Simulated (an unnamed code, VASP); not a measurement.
**Two plane-wave programs on As**

Contents of INCAR:

```
SYSTEM = As
PREC = Accurate
ENCUT = 400
EDIFF = 1E-6
ISMEAR = 0
SIGMA = 0.04
LREAL = .False.
LASPH = .True.
NELM = 120
ALGO = Normal
ISIF = 2
LWAVE = .False.
LCHARG = .False.
LDIPOL = .True.
IDIPOL = 3
DIPOL = 0.5 0.5 0.591
GGA = PE
IVDW = 13
NBANDS = 30
GGA_COMPAT = .False.
NELMDL = -8
```

KPOINTS

```
regular mesh
0
Gamma
  6 6 1
  0 0 0
```

POSCAR

```
As
1.0
    0.0000000000      7.0431433616      0.0000000000
   -6.0995410737     -3.5215716808      0.0000000000
    0.0000000000      0.0000000000     20.2800000000
As
8
Direct
    0.1666666667      0.3333333333      0.5568308433
    0.1589413046      0.8308619409      0.5569329021
    0.6633780951      0.3341645082      0.5534334677
    0.6646652098      0.8387991332      0.5569116924
    0.3342438601      0.1672466818      0.6255422384
    0.3301993784      0.6676159288      0.6259312934
    0.8306237522      0.1724372609      0.6256243404
    0.8252982844      0.6632063925      0.6256011527
```

Input for the unnamed code:

```yaml
crystal:
  lattice:
    - [0.0, 7.0431433616, 0.0]
    - [-6.0995410737, -3.5215716808, 0.0]
    - [0.0, 0.0, 20.28]
  atoms:
    - { symbol: As, position: [0.1666666667, 0.3333333333, 0.5568308433] }
    - { symbol: As, position: [0.1589413046, 0.8308619409, 0.5569329021] }
    - { symbol: As, position: [0.6633780951, 0.3341645082, 0.5534334677] }
    - { symbol: As, position: [0.6646652098, 0.8387991332, 0.5569116924] }
    - { symbol: As, position: [0.3342438601, 0.1672466818, 0.6255422384] }
    - { symbol: As, position: [0.3301993784, 0.6676159288, 0.6259312934] }
    - { symbol: As, position: [0.8306237522, 0.1724372609, 0.6256243404] }
    - { symbol: As, position: [0.8252982844, 0.6632063925, 0.6256011527] }
basis:
  ecutwfc: 420
kpoints:
  mp_grid: { grid: [6, 6, 1] }
hamiltonian:
  xc: pbe
  dispersion: d4
  pseudopotentials: { kind: paw, paw: { folder: soft_1 } }
scf:
  occupations: { method: gaussian, width: 0.04 }
  n_extra_bands: 8
  max_iter: 160
output:
  forces: true
  eigenvalues: true
  write_density: true
  write_potential: true
  elf: true
  volumetric_format: npy
efield:
  axis: 3
  dipole_correction: true
```

Alike in both runs: task single point; functional PBE; dispersion D4; k mesh 6 × 6 × 1; occupations gaussian, width 0.04 eV; no spin polarisation.

|  | VASP | unnamed code |
| --- | --- | --- |
| version | VASP 6.6.1 | unnamed code |
| potentials or method | VASP PAW PBE potentials, release 64 (As) | scalar-relativistic, plane waves, PAW |
| plane-wave cutoff (eV) | 400 | 420 |
| valence electrons in the cell | 40 | 120 |

|  | VASP | unnamed code | unnamed code less VASP |
| --- | --- | --- | --- |
| gap on the k mesh at the Fermi level (eV) | 1.39 | 1.38 | -0.005 |
| least direct gap on the mesh (eV) | 1.82 | 1.82 | +0.006 |
| rms of the force components (eV/Å) | 0.073 | 0.061 | -0.0115 |

Atom by atom the forces differ by 0.053 eV/Å (rms over components). VASP's potentials hold 40 valence electrons a cell and the unnamed code's 120, so a difference there can come from the potentials and not from the codes.

How long it took:

- unnamed code: 57 s of wall time on 4 threads of an Intel Xeon Platinum 8375C (Ice Lake), started by `dft run input.yaml --threads 4 --pin off --max-ram 10240MiB --backend cpu --events-out ev --progress --plain --runs-dir out`.

Each run was timed once on a shared host, so it is rough. A time includes anything else that the run computed. The unnamed code was a development build.
